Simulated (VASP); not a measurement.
# MgO (Fm-3m) in VASP: further runs

Runs on MgO. Level: r2SCAN+rVV10. Tasks: single point, relaxation of cell and atoms.

Everything below comes from runs of VASP 6.6.1. Logs are shortened: lines on timing, memory, paths and dates and some standing lists are left out, and cuts for length are marked.

## 1. The cell of the first run

It takes space group Fm-3m (No. 225, cubic). Conventional cell: a = 4.101 Å, b = 4.101 Å, c = 4.101 Å, α = 90.00°, β = 90.00°, γ = 90.00°. Mg (site symmetry m-3m) has 6 O at 2.05 Å within 2.7 Å. Within 2.7 Å of O (site symmetry m-3m) lie 6 Mg at 2.05 Å.

## 2. Single point, r2SCAN+rVV10

File POSCAR:

```
MgO
1.0
    0.0000000000      2.0504892366      2.0504892366
    2.0504892366      0.0000000000      2.0504892366
    2.0504892366      2.0504892366      0.0000000000
Mg O
1 1
Direct
    0.0000000000      0.0000000000      0.0000000000
    0.5000000000      0.5000000000      0.5000000000
```

File INCAR.step1:

```
SYSTEM = MgO
  ALGO = Normal
  EDIFF = 1E-5
  ENCUT = 660
  GGA = PE
  GGA_COMPAT = .FALSE.
  ISMEAR = 0
  LASPH = .TRUE.
  LCHARG = .FALSE.
  LREAL = .FALSE.
  LWAVE = .TRUE.
  NBANDS = 11
  NELM = 120
  PREC = Accurate
  SIGMA = 0.02
```

File INCAR.step2:

```
SYSTEM = MgO
  ALGO = Normal
  BPARAM = 11.95
  CPARAM = 0.0093
  EDIFF = 1E-6
  ENCUT = 660
  GGA_COMPAT = .FALSE.
  ISIF = 2
  ISMEAR = 0
  ISTART = 1
  IVDW_NL = 2
  LASPH = .TRUE.
  LCHARG = .FALSE.
  LMIXTAU = .TRUE.
  LREAL = .FALSE.
  LUSE_VDW = .TRUE.
  LWAVE = .FALSE.
  METAGGA = R2SCAN
  NBANDS = 11
  NELM = 120
  PREC = Accurate
  SIGMA = 0.02
```

File KPOINTS:

```
k-points
0
G
  10 10 10
  0 0 0
```

Potentials or basis: VASP PAW PBE potentials, release 64 (Mg, O).

Command:

```console
> cat potpaw_PBE.64/Mg/POTCAR potpaw_PBE.64/O/POTCAR > POTCAR
> cp INCAR.step1 INCAR
> mpirun -np 1 vasp_std > vasp.out
> cp INCAR.step2 INCAR
> mpirun -np 1 vasp_std > vasp.out
```

OUTCAR:

```text
SYSTEM = MgO
   BPARAM = 11.95
   EDIFF = 1E-6
   ENCUT = 660
   ISIF = 2
   ISMEAR = 0
   ISTART = 1
   IVDW_NL = 2
   LASPH = .TRUE.
   LREAL = .FALSE.
   METAGGA = R2SCAN
   NELM = 120
   PREC = Accurate

 ion  position               nearest neighbor table
   1  0.000  0.000  0.000-   2 2.05   2 2.05   2 2.05   2 2.05   2 2.05   2 2.05
   2  0.500  0.500  0.500-   1 2.05   1 2.05   1 2.05   1 2.05   1 2.05   1 2.05

  LATTYP: Found a face centered cubic cell.
 ALAT       =     4.1009784732

  Lattice vectors:

 A1 = (   0.0000000000,   2.0504892366,   2.0504892366)
 A2 = (   2.0504892366,   0.0000000000,   2.0504892366)
 A3 = (   2.0504892366,   2.0504892366,   0.0000000000)

Analysis of symmetry for initial positions (statically):
=====================================================================
 Subroutine PRICEL returns:
 Original cell was already a primitive cell.

 Routine SETGRP: Setting up the symmetry group for a
 face centered cubic supercell.

 Subroutine GETGRP returns: Found 48 space group operations
 (whereof 48 operations were pure point group operations)
 out of a pool of 48 trial point group operations.

The static configuration has the point symmetry O_h .

Analysis of symmetry for dynamics (positions and initial velocities):
=====================================================================
 Subroutine PRICEL returns:
 Original cell was already a primitive cell.

 Routine SETGRP: Setting up the symmetry group for a
 face centered cubic supercell.

 Subroutine GETGRP returns: Found 48 space group operations
 (whereof 48 operations were pure point group operations)
 out of a pool of 48 trial point group operations.

The dynamic configuration has the point symmetry O_h .

 Subroutine INISYM returns: Found 48 space group operations
 (whereof 48 operations are pure point group operations),
 and found     1 'primitive' translations

----------------------------------------------------------------------------------------

                                     Primitive cell

  volume of cell :      17.2426

  direct lattice vectors                    reciprocal lattice vectors
     0.000000000  2.050489237  2.050489237    -0.243844245  0.243844245  0.243844245
     2.050489237  0.000000000  2.050489237     0.243844245 -0.243844245  0.243844245
     2.050489237  2.050489237  0.000000000     0.243844245  0.243844245 -0.243844245

  length of vectors
     2.899829688  2.899829688  2.899829688     0.422350622  0.422350622  0.422350622

  position of ions in fractional coordinates (direct lattice)
     0.000000000  0.000000000  0.000000000
     0.500000000  0.500000000  0.500000000

  ion indices of the primitive-cell ions
   primitive index   ion index
                 1           1
                 2           2

----------------------------------------------------------------------------------------

 KPOINTS: k-points

Automatic generation of k-mesh.
 Grid dimensions read from file:
 generate k-points for:   10   10   10

 Generating k-lattice:

  Cartesian coordinates                     Fractional coordinates (reciprocal lattice)
    -0.024384425  0.024384425  0.024384425     0.100000000  0.000000000  0.000000000
     0.024384425 -0.024384425  0.024384425     0.000000000  0.100000000  0.000000000
     0.024384425  0.024384425 -0.024384425     0.000000000  0.000000000  0.100000000

  Length of vectors
     0.042235062  0.042235062  0.042235062

  Shift w.r.t. Gamma in fractional coordinates (k-lattice)
     0.000000000  0.000000000  0.000000000

 Subroutine IBZKPT returns following result:
 ===========================================

 Found     47 irreducible k-points:

 Following reciprocal coordinates:
            Coordinates               Weight
  0.000000  0.000000  0.000000      1.000000
  0.100000  0.000000  0.000000      8.000000
  0.200000  0.000000  0.000000      8.000000
  0.300000  0.000000  0.000000      8.000000
  0.400000  0.000000  0.000000      8.000000
  0.500000  0.000000  0.000000      4.000000
[... 16 lines left out ...]
  0.300000  0.300000  0.000000      6.000000
  0.400000  0.300000  0.000000     24.000000
 [... further k-points ...]
   k-points           NKPTS =     47   k-points in BZ     NKDIM =     47   number of bands    NBANDS=     11
   number of dos      NEDOS =    301   number of ions     NIONS =      2
   total plane-waves  NPLWV =  13824
   dimension x,y,z NGX =    24 NGY =   24 NGZ =   24
   dimension x,y,z NGXF=    48 NGYF=   48 NGZF=   48
   ions per type =               1   1
   NGX,Y,Z   is equivalent  to a cutoff of  13.76, 13.76, 13.76 a.u.
   NGXF,Y,Z  is equivalent  to a cutoff of  27.52, 27.52, 27.52 a.u.
 SYSTEM =  MgO
   PREC   = accura    normal or accurate (medium, high low for compatibility)
   ISTART =      1    job   : 0-new  1-cont  2-samecut
   ICHARG =      0    charge: 1-file 2-atom 10-const
   ISPIN  =      1    spin polarized calculation?
   LNONCOLLINEAR =      F non collinear calculations
   LSORBIT =      F    spin-orbit coupling
   LASPH  =      T    aspherical Exc in radial PAW
   ENCUT  =  660.0 eV  48.51 Ry    6.96 a.u.   6.07  6.07  6.07*2*pi/ulx,y,z
   NELM   =    120;   NELMIN=  2; NELMDL=  0     # of ELM steps
   EDIFF  = 0.1E-05   stopping-criterion for ELM
   LREAL  =      F    real-space projection
   EDIFFG = 0.1E-04   stopping-criterion for IOM
   NSW    =      0    number of steps for IOM
   IBRION =     -1    ionic relax: 0-MD 1-quasi-New 2-CG
   NFREE  =      0    steps in history (QN), initial steepest desc. (CG)
   ISIF   =      2    stress and relaxation
   ISYM   =      2    0-nonsym 1-usesym 2-fastsym
   POTIM  = 0.5000    time-step for ionic-motion
   TEBEG  =    0.0;   TEEND  =   0.0 temperature during run
   PSTRESS=    0.0 pullay stress
   NELECT =       8.0000    total number of electrons
   NUPDOWN=      -1.0000    fix difference up-down
   EMIN   =  10.00;   EMAX   =-10.00  energy-range for DOS
   EFERMI =   0.00;   METHOD = LEGACY
   ISMEAR =     0;   SIGMA  =   0.02  broadening in eV -4-tet -1-fermi 0-gaus
   EFERMI_NEDOS =   21; number of points for ismear=-14 and -15
   IALGO  =     38    algorithm
   IMIX   =      4    mixing-type and parameters
     AMIX     =   0.40;   BMIX     =  1.00
     AMIX_MAG =   1.60;   BMIX_MAG =  1.00
  volume/ion in A,a.u.               =       8.62        58.18
  Fermi-wavevector in a.u.,A,eV,Ry     =   1.267372  2.394985 21.854099  1.606231
  Thomas-Fermi vector in A             =   2.400523
   LORBIT       =      0    0 simple, 1 ext, 2 COOP (PROOUT), +10 PAW based schemes
   METAGGA = R2SCAN    functional components
   LHFCALC =     F    Hartree Fock is set to
   AEXX    =    0.0000 exact exchange contribution
   IVDW_NL    =     2    kernel type
   BPARAM     =11.9500
   IVDW    =     0    specifies the selected vdW correction
   LEPSILON=     F    determine dielectric tensor
   LRPA    =     F    only Hartree local field effects (RPA)
 non-spin polarized calculation
 Gauss-broadening in eV      SIGMA  =   0.02
  energy-cutoff  :      660.00
  volume of cell :       17.24
 maximum number of plane-waves:       678
   NGX = 13   NGY = 13   NGZ = 13

 number of electron       7.9999997 magnetization

 Free energy of the ion-electron system (eV)
  ---------------------------------------------------
  ext. energy  EPLUGINS =         0.00000000
  ---------------------------------------------------
  free energy    TOTEN  =       -15.85517188 eV

  energy without entropy =      -15.85517188  energy(sigma->0) =      -15.85517188

 E-fermi :   3.4919     XC(G=0): -12.0524

 val. band max:        3.3780430981   @ k =   0.0000   0.0000   0.0000
 cond. band min:       9.7957901597   @ k =   0.0000   0.0000   0.0000
 fundamental gap:      6.4177470616
 Fermi energy:         3.4918574463

 k-point     1 :       0.0000    0.0000    0.0000
  band No.  band energies     occupation
      1     -15.2553      2.00000
      2       3.3780      2.00000
      3       3.3780      2.00000
      4       3.3780      2.00000
      5       9.7958      0.00000
      6      20.6460      0.00000
      7      20.6460      0.00000
      8      20.6460      0.00000
      9      25.0030      0.00000
     10      26.9005      0.00000
     11      26.9005      0.00000

 k-point     2 :       0.1000    0.0000    0.0000
  band No.  band energies     occupation
      1     -15.1358      2.00000
      2       2.7232      2.00000
      3       3.2980      2.00000
      4       3.2980      2.00000
      5      10.4095      0.00000
      6      19.3772      0.00000
      7      20.9297      0.00000
      8      20.9297      0.00000
      9      26.2858      0.00000
     10      26.2858      0.00000
     11      26.8440      0.00000

 k-point     3 :       0.2000    0.0000    0.0000
  band No.  band energies     occupation
      1     -14.8065      2.00000
      2       1.3181      2.00000
      3       3.0956      2.00000
      4       3.0956      2.00000
      5      11.6111      0.00000
      6      17.8950      0.00000
      7      21.5496      0.00000
      8      21.5496      0.00000
      9      25.6278      0.00000
     10      25.6279      0.00000
     11      28.4114      0.00000
[... 267 lines left out ...]
 k-point    23 :       0.3000    0.3000    0.0000
  band No.  band energies     occupation
      1     -14.1372      2.00000
      2      -0.0059      2.00000
      3       2.3349      2.00000
      4       2.3349      2.00000
      5      14.1040      0.00000
      6      14.8809      0.00000
      7      19.9036      0.00000
      8      23.5634      0.00000
      9      23.5634      0.00000
     10      29.7952      0.00000
     11      34.0902      0.00000

 k-point    24 :       0.4000    0.3000    0.0000
  band No.  band energies     occupation
      1     -13.8576      2.00000
      2      -0.4896      2.00000
      3       1.9333      2.00000
      4       2.1689      2.00000
      5      14.4561      0.00000
      6      15.0716      0.00000
      7      19.0320      0.00000
      8      23.9304      0.00000
      9      24.1728      0.00000
     10      30.6837      0.00000
     11      33.5595      0.00000

 [... further k-points ...]

------------------------ aborting loop because EDIFF is reached ----------------------------------------

  FORCE on cell =-STRESS in cart. coord.  units (eV):
  Direction    XX          YY          ZZ          XY          YZ          ZX
  --------------------------------------------------------------------------------------
  -------------------------------------------------------------------------------------
  Total        1.2849604      1.2849604      1.2849604     -0.0000000     -0.0000000      0.0000000
  in kB      119.3982204    119.3982204    119.3982204     -0.0000000     -0.0000000      0.0000000
  external PRESSURE =     119.3982204 kB  Pullay stress =       0.0000000 kB

 VOLUME and BASIS-vectors are now :
 -----------------------------------------------------------------------------
  energy-cutoff  :      660.00
  volume of cell :       17.24
      direct lattice vectors                 reciprocal lattice vectors
     0.000000000  2.050489237  2.050489237    -0.243844245  0.243844245  0.243844245
     2.050489237  0.000000000  2.050489237     0.243844245 -0.243844245  0.243844245
     2.050489237  2.050489237  0.000000000     0.243844245  0.243844245 -0.243844245

 POSITION                                       TOTAL-FORCE (eV/Angst)
 -----------------------------------------------------------------------------------
      0.00000      0.00000      0.00000         0.000000      0.000000     -0.000000
      2.05049      2.05049      2.05049        -0.000000     -0.000000      0.000000
 -----------------------------------------------------------------------------------
    total drift:                               -0.000000     -0.000000      0.000000

  FREE ENERGIE OF THE ION-ELECTRON SYSTEM (eV)
  ---------------------------------------------------
  free  energy   TOTEN  =       -15.8551718850 eV

  energy  without entropy=      -15.8551718850  energy(sigma->0) =      -15.85517188
```

Run time: 81 s. Hardware: 1 thread of Intel Xeon (Emerald Rapids), shared host; peak memory 0.22 GiB.

Results:

* Free energy: -15.8552 eV
* Pressure: 11.9 GPa
* Band gap on the k mesh: 6.42 eV

Caveat: the cell stands under pressure; the PAW data sets were made with another functional, which shifts forces and pressure a little. r2SCAN opens gaps a little over a GGA but as a rule still falls short of measured ones.

## 3. Single point, r2SCAN+rVV10

POSCAR is that of step 2.

File INCAR.step1:

```
PREC = Accurate
ENCUT = 660
ISMEAR = 0
SIGMA = 0.02
LREAL = False
LASPH = True
NELM = 120
NBANDS = 11
GGA = PE
ALGO = Normal
EDIFF = 1E-5
LWAVE = True
LCHARG = False
GGA_COMPAT = False
```

File INCAR.step2:

```
PREC = Accurate
ENCUT = 660
EDIFF = 1E-6
ISMEAR = 0
SIGMA = 0.02
LREAL = False
LASPH = True
NELM = 120
ALGO = Normal
ISIF = 2
LWAVE = False
LCHARG = False
METAGGA = R2SCAN
LMIXTAU = True
LUSE_VDW = True
IVDW_NL = 2
BPARAM = 11.95
CPARAM = 0.0093
NBANDS = 11
ISTART = 1
GGA_COMPAT = False
```

File KPOINTS:

```
Automatic mesh
0
Gamma
  10 10 10
```

Potentials or basis: VASP PAW PBE potentials, release 64 (Mg, O).

Command:

```console
> cat potpaw_PBE.64/Mg/POTCAR potpaw_PBE.64/O/POTCAR > POTCAR
> cp INCAR.step1 INCAR
> mpirun -np 1 vasp_std > vasp.out
> cp INCAR.step2 INCAR
> mpirun -np 1 vasp_std > vasp.out
```

Run time: 65 s. Hardware: 1 thread of Intel Xeon 8481C, shared host; peak memory 0.22 GiB.

It converged, with:

```yaml
Free_energy: -15.8552 eV
Pressure: 11.9 GPa
Band_gap_on_the_k_mesh: 6.42 eV
```

Levels at points of the mesh, in eV from the valence-band top:
```csv
k point,band 1,band 2,band 3,band 4,band 5,band 6,band 7,band 8,band 9
"(0.00, 0.00, 0.00)",-18.63,0.00,0.00,0.00,6.42,17.27,17.27,17.27,21.62
"(0.50, 0.00, 0.00)",-17.17,-5.00,-0.77,-0.77,9.30,14.75,18.26,18.26,23.64
"(0.50, 0.50, 0.00)",-16.89,-4.46,-1.50,-1.50,10.08,11.96,15.18,21.65,21.65
```

Caveat: the cell stands under pressure; the PAW data sets were made with another functional, which shifts forces and pressure a little. r2SCAN opens gaps a little over a GGA but as a rule still falls short of measured ones.

## 4. Single point, r2SCAN+rVV10

This run uses another cell than the first one, of 9.37 Å³/atom.

File POSCAR:

```
MgO
1.0
    0.0000000000      2.1085000000      2.1085000000
    2.1085000000      0.0000000000      2.1085000000
    2.1085000000      2.1085000000      0.0000000000
Mg O
1 1
Direct
    0.0000000000      0.0000000000      0.0000000000
    0.5000000000      0.5000000000      0.5000000000
```

Edit INCAR.step1 of step 3 so:

```diff
@@ -3,3 +3,3 @@
 ISMEAR = 0
-SIGMA = 0.02
+SIGMA = 0.1
 LREAL = False
```

Edit INCAR.step2 of step 3 so:

```diff
@@ -4,3 +4,3 @@
 ISMEAR = 0
-SIGMA = 0.02
+SIGMA = 0.1
 LREAL = False
```

File KPOINTS:

```
Automatic mesh
0
Gamma
  8 8 8
```

Command:

```console
> cat potpaw_PBE.64/Mg/POTCAR potpaw_PBE.64/O/POTCAR > POTCAR
> cp INCAR.step1 INCAR
> mpirun -np 1 vasp_std > vasp.out
> cp INCAR.step2 INCAR
> mpirun -np 1 vasp_std > vasp.out
```

Run time: 1.7 min. Hardware: 1 thread of Intel Xeon 8481C, shared host; peak memory 0.27 GiB.

The run converged. Its results:

```
Free energy            : -15.8920 eV
Pressure               : -3.9 GPa
Band gap on the k mesh : 5.53 eV
```

Levels at points of the mesh, in eV from the valence-band top:
```tsv
k point	band 1	band 2	band 3	band 4	band 5	band 6	band 7	band 8	band 9
(0.00, 0.00, 0.00)	-18.18	0.00	0.00	0.00	5.53	16.78	16.78	16.78	20.89
(0.50, 0.00, 0.00)	-16.94	-4.61	-0.67	-0.67	8.73	13.73	17.35	17.35	22.28
(0.50, 0.50, 0.00)	-16.69	-4.10	-1.37	-1.37	9.98	10.99	14.21	20.28	20.28
```

Caveat: the cell stands under tension; the PAW data sets were made with another functional, which shifts forces and pressure a little. r2SCAN opens gaps a little over a GGA but as a rule still falls short of measured ones.

[end of part 1 of 2]
